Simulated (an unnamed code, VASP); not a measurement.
## One calculation of Mg, two programs

INCAR

```
SYSTEM = Mg
ALGO = Normal
EDIFF = 1E-6
ENCUT = 520
GGA = PE
ISIF = 2
ISMEAR = -1
LASPH = .TRUE.
LCHARG = .FALSE.
LREAL = .FALSE.
LWAVE = .FALSE.
NBANDS = 9
NELM = 100
PREC = Accurate
SIGMA = 0.05
```

The input KPOINTS:

```
k-points
0
G
  16 16 16
  0 0 0
```

The input POSCAR:

```
Mg
1.0
   -2.7837081845      2.7837081845      1.4609896469
    2.7837081845     -2.7837081845      1.4609896469
    2.7837081845      2.7837081845     -1.4609896469
Mg
2
Direct
   -0.3750000000     -0.1250000000     -0.2500000000
    0.3750000000      0.1250000000      0.2500000000
```

Input for the unnamed code:

```yaml
crystal:
  lattice:
    - [-2.7837081845, 2.7837081845, 1.4609896469]
    - [2.7837081845, -2.7837081845, 1.4609896469]
    - [2.7837081845, 2.7837081845, -1.4609896469]
  atoms:
    - { symbol: Mg, position: [-0.375, -0.125, -0.25] }
    - { symbol: Mg, position: [0.375, 0.125, 0.25] }
kpoints:
  mp_grid: { grid: [16, 16, 16] }
  band_path:
    path:
      - [0.0, 0.0, 0.0]
      - [0.0, 0.0, 0.5]
      - [-0.5, 0.5, 0.5]
      - [0.0, 0.0, 0.0]
      - [0.3188631481, 0.3188631481, -0.3188631481]
      - [-0.3188631481, 0.6811368519, 0.3188631481]
      - [-0.5, 0.5, 0.5]
      - [0.0, 0.0, 0.5]
      - [0.25, 0.25, 0.25]
    npoints: 8
scf:
  occupations: { method: fermi_dirac, width: 0.05 }
hamiltonian:
  xc: pbe
  pseudopotentials: { kind: all_electron, lapw: { basis_error: 0.001 } }
output:
  forces: true
  stress: true
  eigenvalues: true
  populations: true
  dos: { projected: true, de: 0.2, e_range: [-14, 8] }
```

Change from the starting cell: volume scaled by 0.88, LAPW.

Alike in both runs: task single point; functional PBE; k mesh 16 × 16 × 16; occupations fermi-dirac, width 0.05 eV; no spin polarisation.

|  | VASP | unnamed code |
| --- | --- | --- |
| version | VASP 6.6.1 | unnamed code |
| potentials or method | VASP PAW PBE potentials, release 64 (Mg), cutoff 520 eV | all-electron LAPW, scalar-relativistic |

|  | VASP | unnamed code | unnamed code less VASP |
| --- | --- | --- | --- |
| pressure (GPa) | 4.2 | 4.2 | +0.06 |

The unnamed code ran all-electron here, and VASP with PAW potentials.

Run times:

|  | unnamed code | VASP |
| --- | --- | --- |
| wall time | 26 s | not given |
| run on | 1 thread | 1 core |
| processor | Arm Neoverse V1 | Intel Xeon Platinum 8488C (Sapphire Rapids) |
| launch command | `dft run input.yaml --threads 1 --pin off --max-ram 2048MiB --backend cpu --events-out ev --progress --plain --runs-dir out` | `mpirun -np 1 vasp_std > vasp.out` |

Each time is that of a single run on a host shared with other jobs, which can slow it. A time includes anything else that the run computed. The unnamed code was a development build. These times show the scale of the cost.
